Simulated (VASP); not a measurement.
Here is a VASP 6.6.1 calculation.

Contents of INCAR:

```
SYSTEM = Os
ALGO = Normal
EDIFF = 1E-6
ENCUT = 520
GGA = PE
ISIF = 2
ISMEAR = -1
LASPH = .TRUE.
LCHARG = .FALSE.
LREAL = .FALSE.
LWAVE = .FALSE.
NBANDS = 10
NELM = 80
PREC = Accurate
SIGMA = 0.05
```

The input KPOINTS:

```
k-points
0
G
  17 17 17
  0 0 0
```

File POSCAR:

```
Os
1.0
    0.0000000000      1.9660672732      1.9660672732
    1.9660672732      0.0000000000      1.9660672732
    1.9660672732      1.9660672732      0.0000000000
Os
1
Direct
    0.0000000000      0.0000000000      0.0000000000
```

Potentials or basis: VASP PAW PBE potentials, release 64 (Os).

Command:

```sh
$ cat potpaw_PBE.64/Os/POTCAR > POTCAR
$ mpirun -np 1 vasp_std > vasp.out
```

Q: What does it give for the band gap on the k mesh?

A: Zero (band 4 reaches 10.22 eV, above the bottom of band 5 at 6.80 eV).

Q: Estimate the pressure.

A: -20.1 GPa.

Caveat: spin-orbit coupling is left out, which moves the levels of the heavy elements.

Cost: the PBE single point behind this took 14 s on one MPI rank of Intel Xeon Platinum 8259CL (Skylake/Cascade Lake). The host was shared with other jobs.
